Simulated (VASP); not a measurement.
# Si in VASP: single point with PBE

Aim: the single point of Si with PBE.

All numbers are computed with VASP 6.6.1; they aren't measurements. Logs are shortened: lines on timing, memory, paths and dates and some standing lists are left out, and cuts for length are marked.

**1. The cell of the first run**

The cell holds a slab with vacuum, 20 atoms: a = 3.831 Å, b = 9.173 Å, c = 30.504 Å, α = 90.00°, β = 90.00°, γ = 90.00°.

**2. Single point, PBE**

Contents of INCAR:

```
  PREC = Accurate
  ENCUT = 520
  EDIFF = 1E-6
  ISMEAR = 0
  SIGMA = 0.1
  LREAL = Auto
  LASPH = True
  NELM = 60
  ALGO = Fast
  ISIF = 2
  LWAVE = False
  LCHARG = True
  LDIPOL = True
  IDIPOL = 3
  DIPOL = 0.5 0.5 0.500
  GGA = PE
  LELF = True
  LVHAR = True
  LVACPOTAV = True
  NBANDS = 56
```

Contents of KPOINTS:

```
regular mesh
0
Gamma
  15 7 1
```

Contents of POSCAR:

```
Si
1.0
    3.8313174600      0.0000000000      0.0000000000
    0.0000000000      9.1727357900      0.0000000000
    0.0000000000      0.0000000000     30.5035946732
Si
20
Direct
    0.5000000000      0.8789535100      0.3278302150
    1.0000000000      0.3188907300      0.3467570628
    0.5000000000      0.4661840400      0.3528619629
    0.0000000000      0.9061212700      0.3717888107
    1.0000000000      0.1406451000      0.4029254586
    0.5000000000      0.5805823200      0.4218523064
    0.0000000000      0.7278756300      0.4279572064
    0.5000000000      0.1678128600      0.4468840543
    0.5000000000      0.4023366900      0.4780207022
    1.0000000000      0.8339390527      0.4984033348
    0.5000000000      0.9824516736      0.5010835268
    0.0000000000      0.4333399701      0.5226871520
    1.0000000000      0.6642819855      0.5581845728
    0.5000000000      0.0936027580      0.5696209695
    0.0000000000      0.2429010531      0.5745294133
    0.5000000000      0.6896726389      0.6045130373
    0.5000000000      0.9454315020      0.6341481681
    1.0000000000      0.3041125710      0.6510127415
    0.5000000000      0.4452233127      0.6373500635
    0.0000000000      1.0395306588      0.6728393301
```

Potentials or basis: VASP PAW PBE potentials, release 64 (Si).

Command:

```sh
$ cat potpaw_PBE.64/Si/POTCAR > POTCAR
$ mpirun -np 1 vasp_std > vasp.out
```

OUTCAR:

```text
PREC = Accurate
   ENCUT = 520
   EDIFF = 1E-6
   ISMEAR = 0
   LREAL = Auto
   LASPH = True
   NELM = 60
   ISIF = 2
   GGA = PE

 ion  position               nearest neighbor table
   1  0.500  0.879  0.328-   4 2.35   4 2.35
   2  0.000  0.319  0.347-   3 2.35   3 2.35   5 2.37
   3  0.500  0.466  0.353-   6 2.35   2 2.35   2 2.35
   4  0.000  0.906  0.372-   1 2.35   1 2.35   5 2.35   7 2.37
   5  0.000  0.141  0.403-   8 2.35   8 2.35   4 2.35   2 2.37
   6  0.500  0.581  0.422-   3 2.35   7 2.35   7 2.35   9 2.37
   7  0.000  0.728  0.428-   6 2.35   6 2.35  10 2.36   4 2.37
   8  0.500  0.168  0.447-   5 2.35   5 2.35   9 2.35  11 2.37
   9  0.500  0.402  0.478-   8 2.35  12 2.37  12 2.37   6 2.37
  10  0.000  0.834  0.498-  11 2.35  11 2.35   7 2.36  13 2.40
  11  0.500  0.982  0.501-  14 2.33  10 2.35  10 2.35   8 2.37
  12  0.000  0.433  0.523-  15 2.36   9 2.37   9 2.37  13 2.38
  13  0.000  0.664  0.558-  12 2.38  16 2.39  16 2.39  10 2.40
  14  0.500  0.094  0.570-  11 2.33  15 2.36  15 2.36  17 2.39
  15  0.000  0.243  0.575-  12 2.36  14 2.36  14 2.36  18 2.40
  16  0.500  0.690  0.605-  13 2.39  13 2.39  19 2.46  17 2.51
  17  0.500  0.945  0.634-  14 2.39  20 2.41  20 2.41  16 2.51
  18  0.000  0.304  0.651-  19 2.35  19 2.35  15 2.40  20 2.52
  19  0.500  0.445  0.637-  18 2.35  18 2.35  16 2.46
  20  0.000  0.040  0.673-  17 2.41  17 2.41  18 2.52

  LATTYP: Found a simple orthorhombic cell.
 ALAT       =     3.8313174600
 B/A-ratio  =     2.3941466312
 C/A-ratio  =     7.9616463505

  Lattice vectors:

 A1 = (   3.8313174600,   0.0000000000,   0.0000000000)
 A2 = (   0.0000000000,   9.1727357900,   0.0000000000)
 A3 = (   0.0000000000,   0.0000000000,  30.5035946732)

Analysis of symmetry for initial positions (statically):
=====================================================================
 Subroutine PRICEL returns:
 Original cell was already a primitive cell.

 Routine SETGRP: Setting up the symmetry group for a
 simple orthorhombic supercell.

 Subroutine GETGRP returns: Found  2 space group operations
 (whereof  2 operations were pure point group operations)
 out of a pool of  8 trial point group operations.

The static configuration has the point symmetry C_1h.

Analysis of symmetry for dynamics (positions and initial velocities):
=====================================================================
 Subroutine PRICEL returns:
 Original cell was already a primitive cell.

 Routine SETGRP: Setting up the symmetry group for a
[... 152 lines left out ...]
   PSTRESS=    0.0 pullay stress
   NELECT =      80.0000    total number of electrons
   NUPDOWN=      -1.0000    fix difference up-down
   EMIN   =  10.00;   EMAX   =-10.00  energy-range for DOS
   EFERMI =   0.00;   METHOD = LEGACY
   ISMEAR =     0;   SIGMA  =   0.10  broadening in eV -4-tet -1-fermi 0-gaus
   EFERMI_NEDOS =   21; number of points for ismear=-14 and -15
   IALGO  =     68    algorithm
   IMIX   =      4    mixing-type and parameters
     AMIX     =   0.40;   BMIX     =  1.00
     AMIX_MAG =   1.60;   BMIX_MAG =  1.00
  volume/ion in A,a.u.               =      53.60       361.71
  Fermi-wavevector in a.u.,A,eV,Ry     =   0.689243  1.302480  6.463522  0.475055
  Thomas-Fermi vector in A             =   1.770272
   LORBIT       =      0    0 simple, 1 ext, 2 COOP (PROOUT), +10 PAW based schemes
   GGA     = PE    functional components
   LHFCALC =     F    Hartree Fock is set to
   AEXX    =    0.0000 exact exchange contribution
   IVDW    =     0    specifies the selected vdW correction
   LEPSILON=     F    determine dielectric tensor
   LRPA    =     F    only Hartree local field effects (RPA)
 non-spin polarized calculation
 RMM-DIIS sequential band-by-band and
 Gauss-broadening in eV      SIGMA  =   0.10
  energy-cutoff  :      520.00
  volume of cell :     1072.01
 maximum number of plane-waves:     28948
   NGX = 15   NGY = 35   NGZ =113

 dipolmoment           0.000000      0.000000      0.129732 electrons x Angstroem

 number of electron      79.9999998 magnetization

 dipolmoment           0.000000      0.000000     -0.097932 electrons x Angstroem

 Free energy of the ion-electron system (eV)
  ---------------------------------------------------
  ext. energy  EPLUGINS =         0.00000000
  ---------------------------------------------------
  free energy    TOTEN  =      -100.78936498 eV

  energy without entropy =     -100.72026943  energy(sigma->0) =     -100.75481721

 E-fermi :  -0.9261     XC(G=0):  -4.1151

 val. band max:       -0.9279125612   @ k =   0.2000   0.2857   0.0000
 cond. band min:      -0.9191076813   @ k =   0.2667   0.0000   0.0000
 fundamental gap:      0.0088048798
 Fermi energy:        -0.9261128931

 k-point     1 :       0.0000    0.0000    0.0000
  band No.  band energies     occupation
      1     -12.6641      2.00000
      2     -12.1089      2.00000
      3     -11.2869      2.00000
      4     -11.1533      2.00000
      5     -11.0181      2.00000
      6     -10.8231      2.00000
[... 1309 lines left out ...]
     51       1.6584      0.00000
     52       1.8796      0.00000

 [... further k-points ...]

 [bands above 52 left out]

------------------------ aborting loop because EDIFF is reached ----------------------------------------

  FORCE on cell =-STRESS in cart. coord.  units (eV):
  Direction    XX          YY          ZZ          XY          YZ          ZX
  --------------------------------------------------------------------------------------
  -------------------------------------------------------------------------------------
  Total       -0.4247734     -9.7527054      0.7914435      0.0000000      0.4696028      0.0000000
  in kB       -0.6348481    -14.5759759      1.1828576      0.0000000      0.7018483      0.0000000
  external PRESSURE =      -4.6759888 kB  Pullay stress =       0.0000000 kB

 VOLUME and BASIS-vectors are now :
 -----------------------------------------------------------------------------
  energy-cutoff  :      520.00
  volume of cell :     1072.01
      direct lattice vectors                 reciprocal lattice vectors
     3.831317460  0.000000000  0.000000000     0.261006823  0.000000000  0.000000000
     0.000000000  9.172735790  0.000000000     0.000000000  0.109018729  0.000000000
     0.000000000  0.000000000 30.503594673     0.000000000  0.000000000  0.032783022

 POSITION                                       TOTAL-FORCE (eV/Angst)
 -----------------------------------------------------------------------------------
      1.91566      8.06241     10.00000         0.000000     -0.491950     -0.288468
      0.00000      2.92510     10.57734         0.000000      0.641284      0.390408
      1.91566      4.27618     10.76356         0.000000     -0.027921     -0.330213
      0.00000      8.31161     11.34090         0.000000     -0.171312      0.205777
      0.00000      1.29010     12.29067         0.000000      0.105169     -0.186641
      1.91566      5.32553     12.86801         0.000000     -0.066922     -0.098434
[... 12 lines left out ...]
      1.91566      4.08392     19.44147         0.000000      0.005514      0.020811
      0.00000      0.36260     20.52402         0.000000      0.007601      0.001051
 -----------------------------------------------------------------------------------
    total drift:                               -0.000000     -0.001228     -0.001143

  FREE ENERGIE OF THE ION-ELECTRON SYSTEM (eV)
  ---------------------------------------------------
  free  energy   TOTEN  =      -100.7893649780 eV

  energy  without entropy=     -100.7202694337  energy(sigma->0) =     -100.75481721

 vacuum level on the upper side and lower side of the slab         3.805         4.309
```

OSZICAR:

```text
N       E                     dE             d eps       ncg     rms          rms(c)
DAV:   1     0.399789818808E+03    0.39979E+03   -0.25245E+04  3584   0.103E+03
DAV:   2    -0.607206210910E+02   -0.46051E+03   -0.44217E+03  4968   0.185E+02
DAV:   3    -0.101511735308E+03   -0.40791E+02   -0.39886E+02  4208   0.534E+01
[... 18 lines left out ...]
RMM:  22    -0.100789302803E+03   -0.54416E-04   -0.44186E-06  3478   0.545E-03    0.178E-03
RMM:  23    -0.100789345303E+03   -0.42500E-04   -0.21404E-06  3241   0.361E-03    0.861E-04
RMM:  24    -0.100789356092E+03   -0.10789E-04   -0.80375E-07  3023   0.233E-03    0.837E-04
RMM:  25    -0.100789364314E+03   -0.82226E-05   -0.57745E-07  2716   0.173E-03    0.179E-04
RMM:  26    -0.100789364978E+03   -0.66375E-06   -0.78789E-08  1629   0.108E-03
   1 F= -.10078936E+03 E0= -.10075482E+03  d E =-.690955E-01
```

Wall time 2.2 h (1 thread of Oxide Virtual Turin-like, shared host); peak memory 1.6 GiB.

What came out:

* Free energy: -100.7894 eV
* Largest force: 0.751 eV/Å
* Band gap on the k mesh: zero (bands 40 and 41 overlap by 0.30 eV)

Forces on the atoms (eV/Å):
```
Si   0.000 -0.492 -0.288
Si   0.000  0.641  0.390
Si   0.000 -0.028 -0.330
Si   0.000 -0.171  0.206
Si   0.000  0.105 -0.187
Si   0.000 -0.067 -0.098
Si   0.000 -0.114  0.115
Si   0.000 -0.104 -0.024
Si   0.000  0.229  0.201
Si   0.000  0.022  0.002
Si   0.000 -0.042 -0.001
Si   0.000  0.009  0.014
Si   0.000  0.024  0.003
Si   0.000  0.006 -0.011
Si   0.000 -0.003 -0.007
Si   0.000  0.005 -0.004
Si   0.000 -0.026 -0.011
Si   0.000 -0.008  0.010
Si   0.000  0.006  0.021
Si   0.000  0.008  0.001
```
